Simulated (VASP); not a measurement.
Set up this calculation in VASP 6.6.1, as the native input.

```
Task                   : single point
Functional             : PBE
Potentials or basis    : VASP PAW PBE potentials, release 64 (Si, Sb, S)
Cutoff                 : 500 eV
k mesh                 : 3 × 3 × 3
Occupations            : gaussian, width 0.2 eV
Spin                   : no spin polarisation
Dipole correction      : no
Further INCAR settings : ALGO = Normal; EDIFF = 1e-06; NBANDS = 22
```

The structure of SiSbS3 lies in POSCAR:

```
SiSbS3
1.0
    3.2789312188      1.8930918218      4.2475782520
   -3.2789312188      1.8930918218      4.2475782520
    0.0000000000     -3.7861836437      4.2475782520
Si Sb S
1 1 3
Direct
    0.9205256858      0.9205256858      0.9205256858
    0.3517909545      0.3517909545      0.3517909545
    0.5284499821      0.5284499821      0.5284499821
    0.7684056750      0.7684056750      0.7684056750
    0.0738137926      0.0738137926      0.0738137926
```

The cell was generated, and may not be a known phase.

The input as run:

INCAR

```
PREC = Accurate
ENCUT = 500
EDIFF = 1E-6
ISMEAR = 0
SIGMA = 0.2
LREAL = False
LASPH = True
NELM = 120
ALGO = Normal
ISIF = 2
LWAVE = False
LCHARG = False
GGA = PE
NBANDS = 22
GGA_COMPAT = False
```

KPOINTS

```
Automatic mesh
0
Gamma
  3 3 3
```

Potentials or basis: VASP PAW PBE potentials, release 64 (Si, Sb, S).

The run is started by

```sh
$ cat potpaw_PBE.64/Si/POTCAR potpaw_PBE.64/Sb/POTCAR potpaw_PBE.64/S/POTCAR > POTCAR
$ mpirun -np 1 vasp_std > vasp.out
```

Results of the run:

```json
{"Pressure": "0.1 GPa", "Largest force": "0.055 eV/Å", "Band gap on the k mesh": "zero (an odd number of electrons rules out a gap without spin polarisation)"}
```

Caveat: the k points lie up to 0.40 Å⁻¹ apart, too coarse for converged energies and pressures of a metal; spin-orbit coupling is left out, which moves the levels of the heavy elements; an odd number of electrons without spin polarisation forces a metal; a magnetic or distorted state may lie lower.

Wall time 26 s on 1 thread of Intel(R) Xeon(R) Processor (Emerald Rapids), on a shared host, peak memory 0.25 GiB.
